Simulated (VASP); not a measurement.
Runs of VASP 6.6.1 on CdS. The structure is that of space group P6_3mc (No. 186), or close to it. The cells are those of the table. 

```csv
cell,gap on the mesh (eV),pressure (GPa),largest force (eV/Å)
"a = 4.233, b = 4.233, c = 6.475 Å, angles 90.0, 90.0, 120.0°, 4 atoms",1.20,2.9,0.67
"a = 4.067, b = 4.067, c = 7.015 Å, angles 90.0, 90.0, 120.0°, 4 atoms",1.10,2.7,0.34
"a = 4.150, b = 4.150, c = 6.737 Å, angles 90.0, 90.0, 120.0°, 4 atoms",1.20,2.4,0.07
"a = 4.109, b = 4.109, c = 6.874 Å, angles 90.0, 90.0, 120.0°, 4 atoms",(a),2.4,0.16
```

Alike in all rows: task single point; level PBE; potentials or basis VASP PAW PBE potentials, release 64 (Cd, S); no spin polarisation; k mesh 6 × 6 × 4; cutoff (eV) 500; smearing gaussian 0.05 eV.

Problem. Fill in the values left out.

Solution. (a) 1.15.

Caveats: the stress differs along the axes, from 0 to 8 GPa (at least some runs); the stress differs along the axes, from -1 to 4 GPa (at least some runs).

A k mesh can miss the band edges, and the runs leave out spin-orbit coupling on Cd.

Time and hardware: 4 timed runs behind this (PBE single point; inputs of 4 atoms) needed 34 to 84 s of wall time each, on one MPI rank of Intel Xeon 8481C. Launch command: `mpirun -np 1 vasp_std > vasp.out`. The hosts were shared with other jobs.
